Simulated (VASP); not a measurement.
Wanted: the native input for a VASP 6.6.1 run.

- Task: single point
- Functional: PBEsol
- Potentials or basis: VASP PAW PBE potentials, release 64 (Sm)
- Cutoff: 690 eV
- k mesh: 8 × 8 × 5
- Occupations: fermi-dirac, width 0.05 eV
- Spin: collinear spin, antiferromagnetic start
- Starting moments: [5.0, -5.0] μB
- Dipole correction: no
- Second try: not_converged
- Further INCAR settings: ALGO = All; EDIFF = 1e-06; NBANDS = 27

The structure of Sm lies in POSCAR:

```
Sm
1.0
    3.6440000000      0.0000000000      0.0000000000
   -1.8220000000      3.1557965714      0.0000000000
    0.0000000000      0.0000000000      5.8760000000
Sm
2
Direct
    0.6666666667      0.3333333333      0.7500000000
    0.3333333333      0.6666666667      0.2500000000
```

This isn't the form of Sm at room conditions, which is rhombohedral.

One way to write it, as run:

INCAR

```
  ALGO = All
  EDIFF = 1E-6
  ENCUT = 690
  GGA = PS
  GGA_COMPAT = False
  ISEARCH = 1
  ISIF = 2
  ISMEAR = -1
  ISPIN = 2
  KPAR = 4
  LASPH = True
  LCHARG = True
  LMAXMIX = 6
  LORBIT = 11
  LREAL = False
  LVHAR = True
  LWAVE = False
  MAGMOM = 5 -5
  NBANDS = 27
  NELM = 300
  PREC = Accurate
  SIGMA = 0.05
```

KPOINTS

```
k-points
0
Gamma
  8 8 5
```

Potentials or basis: VASP PAW PBE potentials, release 64 (Sm).

Run with:

```console
$ cat potpaw_PBE.64/Sm/POTCAR > POTCAR
$ mpirun -np 4 vasp_std > vasp.out
```

It gave:

```yaml
Pressure: 0.2 GPa
Band_gap_on_the_k_mesh: zero (filled and empty bands overlap)
Net_moment: 0.00 μB per cell
Site_moments: Sm +5.57, -5.57 μB
Valence_electrons_inside_the_program's_atomic_spheres: Sm 13.62
```

Caveat: the magnetic or orbital state may not be the lowest; the antiferromagnetic order is the one typed at the start, and another may lie lower; the PAW data sets were made with another functional, which shifts forces and pressure a little; spin-orbit coupling is left out, which moves the levels of the heavy elements; semilocal functionals describe open f shells poorly, which spoils levels, moments and volumes.

Run time: 4.1 min on 4 MPI ranks on Intel(R) Xeon(R) 6975P-C (Granite Rapids) (shared host), peak memory 0.46 GiB a rank.
